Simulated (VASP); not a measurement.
# MnO (rock salt type) (Fm-3m) in VASP: settings compared, part 2 of 2

VASP 6.6.1. Earlier steps stand in the parts before.

## 4. Single point, r2SCAN

This run uses another cell than the first one, of 8.99 Å³/atom.

File POSCAR:

```
MnO
1.0
    0.0000000000      2.0794789095      2.0794789095
    2.0794789095      0.0000000000      2.0794789095
    2.0794789095      2.0794789095      0.0000000000
Mn O
1 1
Direct
    0.0000000000      0.0000000000      0.0000000000
    0.5000000000      0.5000000000      0.5000000000
```

File INCAR.step1:

```
SYSTEM = MnO
PREC     = Accurate       ! precision mode
ENCUT    = 520            ! plane-wave cutoff, eV
ISMEAR   = -1             ! smearing method
SIGMA    = 0.1            ! smearing width, eV
LREAL    = .FALSE.        ! projectors in reciprocal space
LASPH    = .TRUE.         ! aspherical terms in the spheres
NELM     = 80             ! most SCF steps
NBANDS   = 16             ! bands
GGA      = PE             ! functional
ALGO     = Normal         ! electronic algorithm
EDIFF    = 1E-4           ! SCF threshold, eV
LWAVE    = .TRUE.         ! write WAVECAR
LCHARG   = .FALSE.        ! write CHGCAR
```

File INCAR.step2:

```
SYSTEM = MnO
PREC     = Accurate       ! precision mode
ENCUT    = 520            ! plane-wave cutoff, eV
EDIFF    = 1E-7           ! SCF threshold, eV
ISMEAR   = -1             ! smearing method
SIGMA    = 0.1            ! smearing width, eV
LREAL    = .FALSE.        ! projectors in reciprocal space
LASPH    = .TRUE.         ! aspherical terms in the spheres
NELM     = 80             ! most SCF steps
ALGO     = Normal         ! electronic algorithm
ISIF     = 2              ! what is computed and relaxed
LWAVE    = .FALSE.        ! write WAVECAR
LCHARG   = .TRUE.         ! write CHGCAR
METAGGA  = R2SCAN         ! meta-GGA
LMIXTAU  = .TRUE.       
LELF     = .TRUE.         ! ELF
LVHAR    = .TRUE.       
NBANDS   = 16             ! bands
ISTART   = 1
```

File KPOINTS:

```
regular mesh
0
G
  14 14 14
  0 0 0
```

Potentials or basis: VASP PAW PBE potentials, release 64 (Mn_pv, O).

Run with:

```
cat potpaw_PBE.64/Mn_pv/POTCAR potpaw_PBE.64/O/POTCAR > POTCAR
cp INCAR.step1 INCAR
mpirun -np 1 vasp_std > vasp.out
cp INCAR.step2 INCAR
mpirun -np 1 vasp_std > vasp.out
```

OUTCAR:

```text
SYSTEM = MnO
   PREC = Accurate
   ENCUT = 520
   EDIFF = 1E-7
   ISMEAR = -1
   LREAL = .FALSE.
   LASPH = .TRUE.
   NELM = 80
   ISIF = 2
   METAGGA = R2SCAN
   ISTART = 1

 ion  position               nearest neighbor table
   1  0.000  0.000  0.000-   2 2.08   2 2.08   2 2.08   2 2.08   2 2.08   2 2.08
   2  0.500  0.500  0.500-   1 2.08   1 2.08   1 2.08   1 2.08   1 2.08   1 2.08

  LATTYP: Found a face centered cubic cell.
 ALAT       =     4.1589578190

  Lattice vectors:

 A1 = (   0.0000000000,   2.0794789095,   2.0794789095)
 A2 = (   2.0794789095,   0.0000000000,   2.0794789095)
 A3 = (   2.0794789095,   2.0794789095,   0.0000000000)

Analysis of symmetry for initial positions (statically):
=====================================================================
 Subroutine PRICEL returns:
 Original cell was already a primitive cell.

 Routine SETGRP: Setting up the symmetry group for a
 face centered cubic supercell.

 Subroutine GETGRP returns: Found 48 space group operations
 (whereof 48 operations were pure point group operations)
 out of a pool of 48 trial point group operations.

The static configuration has the point symmetry O_h .

Analysis of symmetry for dynamics (positions and initial velocities):
=====================================================================
 Subroutine PRICEL returns:
 Original cell was already a primitive cell.

 Routine SETGRP: Setting up the symmetry group for a
 face centered cubic supercell.

 Subroutine GETGRP returns: Found 48 space group operations
 (whereof 48 operations were pure point group operations)
 out of a pool of 48 trial point group operations.

The dynamic configuration has the point symmetry O_h .

 Subroutine INISYM returns: Found 48 space group operations
 (whereof 48 operations are pure point group operations),
 and found     1 'primitive' translations

----------------------------------------------------------------------------------------

                                     Primitive cell

  volume of cell :      17.9843

  direct lattice vectors                    reciprocal lattice vectors
     0.000000000  2.079478910  2.079478910    -0.240444853  0.240444853  0.240444853
     2.079478910  0.000000000  2.079478910     0.240444853 -0.240444853  0.240444853
     2.079478910  2.079478910  0.000000000     0.240444853  0.240444853 -0.240444853

  length of vectors
     2.940827276  2.940827276  2.940827276     0.416462701  0.416462701  0.416462701

  position of ions in fractional coordinates (direct lattice)
     0.000000000  0.000000000  0.000000000
     0.500000000  0.500000000  0.500000000

  ion indices of the primitive-cell ions
   primitive index   ion index
                 1           1
                 2           2

----------------------------------------------------------------------------------------

 KPOINTS: regular mesh

Automatic generation of k-mesh.
 Grid dimensions read from file:
 generate k-points for:   14   14   14

 Generating k-lattice:

  Cartesian coordinates                     Fractional coordinates (reciprocal lattice)
    -0.017174632  0.017174632  0.017174632     0.071428571  0.000000000  0.000000000
     0.017174632 -0.017174632  0.017174632     0.000000000  0.071428571  0.000000000
     0.017174632  0.017174632 -0.017174632     0.000000000  0.000000000  0.071428571

  Length of vectors
     0.029747336  0.029747336  0.029747336

  Shift w.r.t. Gamma in fractional coordinates (k-lattice)
     0.000000000  0.000000000  0.000000000

 Subroutine IBZKPT returns following result:
 ===========================================

 Found    104 irreducible k-points:

 Following reciprocal coordinates:
            Coordinates               Weight
  0.000000  0.000000  0.000000      1.000000
  0.071429  0.000000  0.000000      8.000000
  0.142857  0.000000  0.000000      8.000000
  0.214286  0.000000  0.000000      8.000000
  0.285714  0.000000  0.000000      8.000000
  0.357143  0.000000  0.000000      8.000000
[... 16 lines left out ...]
  0.214286  0.142857  0.000000     24.000000
  0.285714  0.142857  0.000000     24.000000
 [... further k-points ...]
   k-points           NKPTS =    104   k-points in BZ     NKDIM =    104   number of bands    NBANDS=     16
   number of dos      NEDOS =    301   number of ions     NIONS =      2
   total plane-waves  NPLWV =  13824
   dimension x,y,z NGX =    24 NGY =   24 NGZ =   24
   dimension x,y,z NGXF=    48 NGYF=   48 NGZF=   48
   ions per type =               1   1
   NGX,Y,Z   is equivalent  to a cutoff of  13.57, 13.57, 13.57 a.u.
   NGXF,Y,Z  is equivalent  to a cutoff of  27.13, 27.13, 27.13 a.u.
 SYSTEM =  MnO
   PREC   = accura    normal or accurate (medium, high low for compatibility)
   ISTART =      1    job   : 0-new  1-cont  2-samecut
   ICHARG =      0    charge: 1-file 2-atom 10-const
   ISPIN  =      1    spin polarized calculation?
   LNONCOLLINEAR =      F non collinear calculations
   LSORBIT =      F    spin-orbit coupling
   LASPH  =      T    aspherical Exc in radial PAW
   ENCUT  =  520.0 eV  38.22 Ry    6.18 a.u.   5.47  5.47  5.47*2*pi/ulx,y,z
   NELM   =     80;   NELMIN=  2; NELMDL=  0     # of ELM steps
   EDIFF  = 0.1E-06   stopping-criterion for ELM
   LREAL  =      F    real-space projection
   EDIFFG = 0.1E-05   stopping-criterion for IOM
   NSW    =      0    number of steps for IOM
   IBRION =     -1    ionic relax: 0-MD 1-quasi-New 2-CG
   NFREE  =      0    steps in history (QN), initial steepest desc. (CG)
   ISIF   =      2    stress and relaxation
   ISYM   =      2    0-nonsym 1-usesym 2-fastsym
   POTIM  = 0.5000    time-step for ionic-motion
   TEBEG  =    0.0;   TEEND  =   0.0 temperature during run
   PSTRESS=    0.0 pullay stress
   NELECT =      19.0000    total number of electrons
   NUPDOWN=      -1.0000    fix difference up-down
   EMIN   =  10.00;   EMAX   =-10.00  energy-range for DOS
   EFERMI =   0.00;   METHOD = LEGACY
   ISMEAR =    -1;   SIGMA  =   0.10  broadening in eV -4-tet -1-fermi 0-gaus
   EFERMI_NEDOS =   21; number of points for ismear=-14 and -15
   IALGO  =     38    algorithm
   IMIX   =      4    mixing-type and parameters
     AMIX     =   0.40;   BMIX     =  1.00
     AMIX_MAG =   1.60;   BMIX_MAG =  1.00
  volume/ion in A,a.u.               =       8.99        60.68
  Fermi-wavevector in a.u.,A,eV,Ry     =   1.667355  3.150845 37.825203  2.780074
  Thomas-Fermi vector in A             =   2.753392
   LORBIT       =      0    0 simple, 1 ext, 2 COOP (PROOUT), +10 PAW based schemes
   METAGGA = R2SCAN    functional components
   LHFCALC =     F    Hartree Fock is set to
   AEXX    =    0.0000 exact exchange contribution
   IVDW    =     0    specifies the selected vdW correction
   LEPSILON=     F    determine dielectric tensor
   LRPA    =     F    only Hartree local field effects (RPA)
 non-spin polarized calculation
  energy-cutoff  :      520.00
  volume of cell :       17.98
 maximum number of plane-waves:       531
 NGX is ok and might be reduce to    24
   NGX = 11   NGY = 11   NGZ = 11

 number of electron      19.0000014 magnetization

 Free energy of the ion-electron system (eV)
  ---------------------------------------------------
  ext. energy  EPLUGINS =         0.00000000
  ---------------------------------------------------
  free energy    TOTEN  =       -21.93356705 eV

  energy without entropy =      -21.78103393  energy(sigma->0) =      -21.85730049

 E-fermi :   9.5059     XC(G=0): -13.9424

 val. band max:        9.5058483697   @ k =  -0.4286   0.4286   0.0714
 cond. band min:       9.5084628289   @ k =   0.4286   0.2857   0.0000
 fundamental gap:      0.0026144592
 Fermi energy:         9.5058930833

 k-point     1 :       0.0000    0.0000    0.0000
  band No.  band energies     occupation
      1     -40.1961      2.00000
      2     -40.1959      2.00000
      3     -40.1940      2.00000
      4     -13.3771      2.00000
      5       4.8500      2.00000
      6       4.8501      2.00000
[... 8 lines left out ...]
     15      29.5281      0.00000
     16      29.5282      0.00000
[... 419 lines left out ...]
 k-point    24 :       0.2857    0.1429    0.0000
  band No.  band energies     occupation
      1     -40.2740      2.00000
      2     -40.2164      2.00000
      3     -40.2131      2.00000
      4     -12.6777      2.00000
      5       1.8365      2.00000
      6       3.5182      2.00000
[... 8 lines left out ...]
     15      25.8815      0.00000
     16      27.0396      0.00000

 [... further k-points ...]

------------------------ aborting loop because EDIFF is reached ----------------------------------------

  FORCE on cell =-STRESS in cart. coord.  units (eV):
  Direction    XX          YY          ZZ          XY          YZ          ZX
  --------------------------------------------------------------------------------------
  -------------------------------------------------------------------------------------
  Total       -1.0185122     -1.0185122     -1.0185122      0.0000000      0.0000000      0.0000000
  in kB      -90.7367630    -90.7367630    -90.7367630      0.0000000      0.0000000      0.0000000
  external PRESSURE =     -90.7367630 kB  Pullay stress =       0.0000000 kB

 VOLUME and BASIS-vectors are now :
 -----------------------------------------------------------------------------
  energy-cutoff  :      520.00
  volume of cell :       17.98
      direct lattice vectors                 reciprocal lattice vectors
     0.000000000  2.079478910  2.079478910    -0.240444853  0.240444853  0.240444853
     2.079478910  0.000000000  2.079478910     0.240444853 -0.240444853  0.240444853
     2.079478910  2.079478910  0.000000000     0.240444853  0.240444853 -0.240444853

 POSITION                                       TOTAL-FORCE (eV/Angst)
 -----------------------------------------------------------------------------------
      0.00000      0.00000      0.00000        -0.000000      0.000000      0.000000
      2.07948      2.07948      2.07948         0.000000      0.000000     -0.000000
 -----------------------------------------------------------------------------------
    total drift:                                0.000000     -0.000000     -0.000000

  FREE ENERGIE OF THE ION-ELECTRON SYSTEM (eV)
  ---------------------------------------------------
  free  energy   TOTEN  =       -21.9335670465 eV

  energy  without entropy=      -21.7810339257  energy(sigma->0) =      -21.85730049
```

Wall time 2.7 min (1 thread of Intel Xeon 8259CL, shared host); peak memory 0.16 GiB.

What came out:

```yaml
Free_energy: -21.9336 eV
Pressure: -9.1 GPa
Band_gap_on_the_k_mesh: zero (an odd number of electrons rules out a gap without spin polarisation)
```

Caveat: the cell stands under tension; the PAW data sets were made with another functional, which shifts forces and pressure a little; an odd number of electrons without spin polarisation forces a metal; a magnetic or distorted state may lie lower; the run has no spin polarisation; semilocal functionals often make such compounds metallic where correlation or magnetic order opens a gap, which also shifts bond lengths.

## 5. Single point, PBE

This run uses another cell than the first one, of 8.13 Å³/atom.

File INCAR:

```
ALGO = Normal
EDIFF = 1E-6
ENCUT = 520
GGA = PE
ISIF = 2
ISMEAR = -1
LASPH = True
LCHARG = False
LREAL = False
LWAVE = False
NBANDS = 16
NELM = 80
PREC = Accurate
SIGMA = 0.06122561905347299
```

File KPOINTS:

```
k-points
0
Gamma
  23 23 23
```

File POSCAR:

```
MnO
1.0
    0.0000000000      2.0105707409      2.0105707409
    2.0105707409      0.0000000000      2.0105707409
    2.0105707409      2.0105707409      0.0000000000
Mn O
1 1
Direct
    0.0000000000      0.0000000000      0.0000000000
    0.5000000000      0.5000000000      0.5000000000
```

Run with:

```
cat potpaw_PBE.64/Mn_pv/POTCAR potpaw_PBE.64/O/POTCAR > POTCAR
mpirun -np 1 vasp_std > vasp.out
```

Run time: 2 min. Hardware: 1 thread of Intel Xeon 8259CL, shared host; peak memory 0.21 GiB.

The run converged, but its numbers aren't listed here, since they failed a check.

Caveat: the cell stands under pressure; an odd number of electrons without spin polarisation forces a metal; a magnetic or distorted state may lie lower; the run has no spin polarisation; semilocal functionals often make such compounds metallic where correlation or magnetic order opens a gap, which also shifts bond lengths.

## 6. Summary

| cell | gap on the mesh (eV) | pressure (GPa) |
| --- | --- | --- |
| a = 2.883 Å, angles 60.0°, 2 atoms | none | 4.9 |
| a = 2.912 Å, angles 60.0°, 2 atoms | none | -2.6 |
| a = 2.941 Å, angles 60.0°, 2 atoms | none | -9.1 |

Alike in all rows: task single point; level r2SCAN; potentials or basis VASP PAW PBE potentials, release 64 (Mn_pv, O); no spin polarisation; k mesh 14 × 14 × 14; cutoff (eV) 520; smearing fermi-dirac 0.1 eV.

Caveats: the PAW data sets were made with another functional, which shifts forces and pressure a little; an odd number of electrons without spin polarisation forces a metal; a magnetic or distorted state may lie lower; the run has no spin polarisation; semilocal functionals often make such compounds metallic where correlation or magnetic order opens a gap, which also shifts bond lengths; the cell stands under pressure (at least some runs); the cell stands under tension (at least some runs).

Total energies depend on the potentials used, so only differences within one code and one set of settings carry meaning.
